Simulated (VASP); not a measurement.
# Be2SO3 (P-3m1) in VASP: single point with PBE

Aim: the single point of Be2SO3 with PBE.

Everything below comes from runs of VASP 6.6.1. Logs are shortened: lines on timing, memory, paths and dates and some standing lists are left out, and cuts for length are marked.

### Step 1. The cell of the first run

Symmetry: P-3m1, No. 164, trigonal system. Conventional cell: a = 2.972 Å, b = 2.972 Å, c = 7.588 Å, α = 90.00°, β = 90.00°, γ = 120.00°. Be (site symmetry 3m) has 6 O at 2.12 to 2.15 Å within 2.8 Å. S (site symmetry -3m) has 6 O at 2.12 Å within 2.8 Å. O (site symmetry 3m) has 3 S at 2.12 Å and 3 Be at 2.15 Å within 2.8 Å. Within 2.8 Å of O (site symmetry -3m) lie 6 Be at 2.12 Å.

The cell was generated, and may not be a known phase.

### Step 2. Single point, PBE

Input file INCAR:

```
PREC = Accurate ; ENCUT = 600
EDIFF = 1E-6 ; ISMEAR = 0
SIGMA = 0.1 ; LREAL = False
LASPH = True ; NELM = 120
ALGO = Normal ; ISIF = 2
LWAVE = False ; LCHARG = True
GGA = PE ; LELF = True
LVHAR = True ; NBANDS = 23
GGA_COMPAT = False
```

Input file KPOINTS:

```
Automatic mesh
0
Gamma
  6 6 2
```

Input file POSCAR:

```
Be2SO3
1.0
    2.9724422500      0.0000000000      0.0000000000
   -1.4862211200      2.5742105000      0.0000000000
    0.0000000000      0.0000000000      7.5876776700
Be S O
2 1 3
Direct
    0.3333333300      0.6666666700      0.1647000000
    0.6666666700      0.3333333300      0.8353000000
    0.0000000000      0.0000000000      0.5000000000
    0.3333333300      0.6666666700      0.6650000200
    0.6666666700      0.3333333300      0.3349999800
    0.0000000000      0.0000000000      0.0000000000
```

Potentials or basis: VASP PAW PBE potentials, release 64 (Be, S, O).

Run with:

```bash
> cat potpaw_PBE.64/Be/POTCAR potpaw_PBE.64/S/POTCAR potpaw_PBE.64/O/POTCAR > POTCAR
> mpirun -np 1 vasp_std > vasp.out
```

OUTCAR:

```text
PREC = Accurate
   ENCUT = 600
   EDIFF = 1E-6
   ISMEAR = 0
   LREAL = False
   LASPH = True
   NELM = 120
   ISIF = 2
   GGA = PE

 ion  position               nearest neighbor table
   1  0.333  0.667  0.165-   6 2.12   6 2.12   6 2.12   5 2.15   5 2.15   5 2.15
   2  0.667  0.333  0.835-   6 2.12   6 2.12   6 2.12   4 2.15   4 2.15   4 2.15
   3  0.000  0.000  0.500-   4 2.12   5 2.12   4 2.12   5 2.12   5 2.12   4 2.12
   4  0.333  0.667  0.665-   3 2.12   3 2.12   3 2.12   2 2.15   2 2.15   2 2.15
   5  0.667  0.333  0.335-   3 2.12   3 2.12   3 2.12   1 2.15   1 2.15   1 2.15
   6  0.000  0.000  0.000-   1 2.12   2 2.12   1 2.12   2 2.12   2 2.12   1 2.12

  LATTYP: Found a hexagonal cell.
 ALAT       =     2.9724422500
 C/A-ratio  =     2.5526745457

  Lattice vectors:

 A1 = (   2.9724422500,   0.0000000000,   0.0000000000)
 A2 = (  -1.4862211200,   2.5742105000,   0.0000000000)
 A3 = (   0.0000000000,   0.0000000000,   7.5876776700)

Analysis of symmetry for initial positions (statically):
=====================================================================
 Subroutine PRICEL returns:
 Original cell was already a primitive cell.

 Routine SETGRP: Setting up the symmetry group for a
 hexagonal supercell.

 Subroutine GETGRP returns: Found 12 space group operations
 (whereof 12 operations were pure point group operations)
 out of a pool of 24 trial point group operations.

The static configuration has the point symmetry D_3d.

Analysis of symmetry for dynamics (positions and initial velocities):
=====================================================================
 Subroutine PRICEL returns:
 Original cell was already a primitive cell.

 Routine SETGRP: Setting up the symmetry group for a
 hexagonal supercell.

 Subroutine GETGRP returns: Found 12 space group operations
 (whereof 12 operations were pure point group operations)
 out of a pool of 24 trial point group operations.

The dynamic configuration has the point symmetry D_3d.

 Subroutine INISYM returns: Found 12 space group operations
 (whereof 12 operations are pure point group operations),
 and found     1 'primitive' translations

----------------------------------------------------------------------------------------
[... 89 lines left out ...]
   NELM   =    120;   NELMIN=  2; NELMDL= -5     # of ELM steps
   EDIFF  = 0.1E-05   stopping-criterion for ELM
   LREAL  =      F    real-space projection
   EDIFFG = 0.1E-04   stopping-criterion for IOM
   NSW    =      0    number of steps for IOM
   IBRION =     -1    ionic relax: 0-MD 1-quasi-New 2-CG
   NFREE  =      0    steps in history (QN), initial steepest desc. (CG)
   ISIF   =      2    stress and relaxation
   ISYM   =      2    0-nonsym 1-usesym 2-fastsym
   POTIM  = 0.5000    time-step for ionic-motion
   TEBEG  =    0.0;   TEEND  =   0.0 temperature during run
   PSTRESS=    0.0 pullay stress
   NELECT =      28.0000    total number of electrons
   NUPDOWN=      -1.0000    fix difference up-down
   EMIN   =  10.00;   EMAX   =-10.00  energy-range for DOS
   EFERMI =   0.00;   METHOD = LEGACY
   ISMEAR =     0;   SIGMA  =   0.10  broadening in eV -4-tet -1-fermi 0-gaus
   EFERMI_NEDOS =   21; number of points for ismear=-14 and -15
   IALGO  =     38    algorithm
   IMIX   =      4    mixing-type and parameters
     AMIX     =   0.40;   BMIX     =  1.00
     AMIX_MAG =   1.60;   BMIX_MAG =  1.00
  volume/ion in A,a.u.               =       9.68        65.30
  Fermi-wavevector in a.u.,A,eV,Ry     =   1.283824  2.426075 22.425167  1.648203
  Thomas-Fermi vector in A             =   2.416054
   LORBIT       =      0    0 simple, 1 ext, 2 COOP (PROOUT), +10 PAW based schemes
   GGA     = PE    functional components
   LHFCALC =     F    Hartree Fock is set to
   AEXX    =    0.0000 exact exchange contribution
   IVDW    =     0    specifies the selected vdW correction
   LEPSILON=     F    determine dielectric tensor
   LRPA    =     F    only Hartree local field effects (RPA)
 non-spin polarized calculation
 Gauss-broadening in eV      SIGMA  =   0.10
  energy-cutoff  :      600.00
  volume of cell :       58.06
 maximum number of plane-waves:      1956
 NGX is ok and might be reduce to    24

 number of electron      28.0000008 magnetization

 Free energy of the ion-electron system (eV)
  ---------------------------------------------------
  ext. energy  EPLUGINS =         0.00000000
  ---------------------------------------------------
  free energy    TOTEN  =       -28.32903302 eV

  energy without entropy =      -28.30102999  energy(sigma->0) =      -28.31503150

 E-fermi :   6.9834     XC(G=0): -10.8933

 val. band max:        6.9792430294   @ k =   0.3333   0.1667   0.0000
 cond. band min:       7.0916449270   @ k =   0.1667   0.1667   0.5000
 fundamental gap:      0.1124018976
 Fermi energy:         6.9834132528

 k-point     1 :       0.0000    0.0000    0.0000
  band No.  band energies     occupation
      1     -15.3000      2.00000
      2     -13.6664      2.00000
      3     -12.8466      2.00000
      4      -6.5446      2.00000
      5      -0.6906      2.00000
      6       2.1186      2.00000
[... 353 lines left out ...]
     22      13.2472      0.00000
     23      14.0898      0.00000

------------------------ aborting loop because EDIFF is reached ----------------------------------------

  FORCE on cell =-STRESS in cart. coord.  units (eV):
  Direction    XX          YY          ZZ          XY          YZ          ZX
  --------------------------------------------------------------------------------------
  -------------------------------------------------------------------------------------
  Total       -1.4927580     -1.4927580     -5.5858289     -0.0000000      0.0000000      0.0000000
  in kB      -41.1939679    -41.1939680   -154.1458553     -0.0000001      0.0000000      0.0000000
  external PRESSURE =     -78.8445971 kB  Pullay stress =       0.0000000 kB

 VOLUME and BASIS-vectors are now :
 -----------------------------------------------------------------------------
  energy-cutoff  :      600.00
  volume of cell :       58.06
      direct lattice vectors                 reciprocal lattice vectors
     2.972442250  0.000000000  0.000000000     0.336423693  0.194234309  0.000000000
    -1.486221120  2.574210500  0.000000000     0.000000000  0.388468620  0.000000000
     0.000000000  0.000000000  7.587677670     0.000000000  0.000000000  0.131792631

 POSITION                                       TOTAL-FORCE (eV/Angst)
 -----------------------------------------------------------------------------------
     -0.00000      1.71614      1.24969         0.000000     -0.000000     -0.848372
      1.48622      0.85807      6.33799         0.000000      0.000000      0.848372
      0.00000      0.00000      3.79384         0.000000      0.000000      0.000000
     -0.00000      1.71614      5.04581        -0.000000      0.000000      3.198127
      1.48622      0.85807      2.54187         0.000000     -0.000000     -3.198127
      0.00000      0.00000      0.00000         0.000000      0.000000      0.000000
 -----------------------------------------------------------------------------------
    total drift:                                0.000000      0.000000      0.000000

  FREE ENERGIE OF THE ION-ELECTRON SYSTEM (eV)
  ---------------------------------------------------
  free  energy   TOTEN  =       -28.3290330227 eV

  energy  without entropy=      -28.3010299861  energy(sigma->0) =      -28.31503150
```

OSZICAR:

```text
N       E                     dE             d eps       ncg     rms          rms(c)
DAV:   1     0.119558953744E+03    0.11956E+03   -0.14911E+04   644   0.126E+03
DAV:   2    -0.226047184058E+02   -0.14216E+03   -0.13172E+03   856   0.241E+02
DAV:   3    -0.312433708364E+02   -0.86387E+01   -0.84714E+01   857   0.592E+01
DAV:   4    -0.313675251454E+02   -0.12415E+00   -0.12398E+00   701   0.786E+00
DAV:   5    -0.313707322493E+02   -0.32071E-02   -0.32056E-02   869   0.955E-01    0.194E+01
DAV:   6    -0.285970389641E+02    0.27737E+01   -0.15570E+01   805   0.255E+01    0.114E+01
DAV:   7    -0.283462715893E+02    0.25077E+00   -0.17916E+00   798   0.946E+00    0.115E+01
DAV:   8    -0.283375648283E+02    0.87068E-02   -0.18707E-01   735   0.346E+00    0.288E+00
DAV:   9    -0.283287266464E+02    0.88382E-02   -0.41579E-02   849   0.151E+00    0.764E-01
DAV:  10    -0.283289178870E+02   -0.19124E-03   -0.67348E-03   707   0.540E-01    0.143E-01
DAV:  11    -0.283290194009E+02   -0.10151E-03   -0.40427E-04   880   0.164E-01    0.132E-01
DAV:  12    -0.283290283233E+02   -0.89224E-05   -0.77207E-05   834   0.709E-02    0.178E-02
DAV:  13    -0.283290327972E+02   -0.44739E-05   -0.12630E-05   749   0.262E-02    0.494E-03
DAV:  14    -0.283290330227E+02   -0.22550E-06   -0.19209E-06   557   0.106E-02
   1 F= -.28329033E+02 E0= -.28315032E+02  d E =-.280030E-01
```

stdout:

```text
POSCAR found type information on POSCAR BeS O
 POSCAR found :  3 types and       6 ions
 scaLAPACK will be used
 LDA part: xc-table for (Slater+PW92), standard interpolation
 POSCAR, INCAR and KPOINTS ok, starting setup
 FFT: planning ... GRIDC
 FFT: planning ... GRID_SOFT
 FFT: planning ... GRID
 WAVECAR not read
 entering main loop
```

Run time: 17 s. Hardware: 1 thread of Intel Xeon 8481C, shared host; peak memory 0.19 GiB.

What came out:

* Free energy: -28.3290 eV
* Pressure: -7.9 GPa
* Largest force: 3.198 eV/Å
* Band gap on the k mesh: zero (bands 14 and 15 overlap by 0.36 eV)

Forces in eV/Å, atoms in the order of the input:
```
Be   0.000  0.000 -0.848
Be   0.000  0.000  0.848
S    0.000  0.000  0.000
O    0.000  0.000  3.198
O    0.000  0.000 -3.198
O    0.000  0.000  0.000
```

Caveat: the k points lie up to 0.41 Å⁻¹ apart; semilocal functionals underestimate gaps, and a narrow one can read as zero; forces of over 1 eV/Å act on the atoms, so gaps and moduli don't describe the material at rest.

The gap in the log of VASP goes by the Fermi energy; the results here count the filled bands.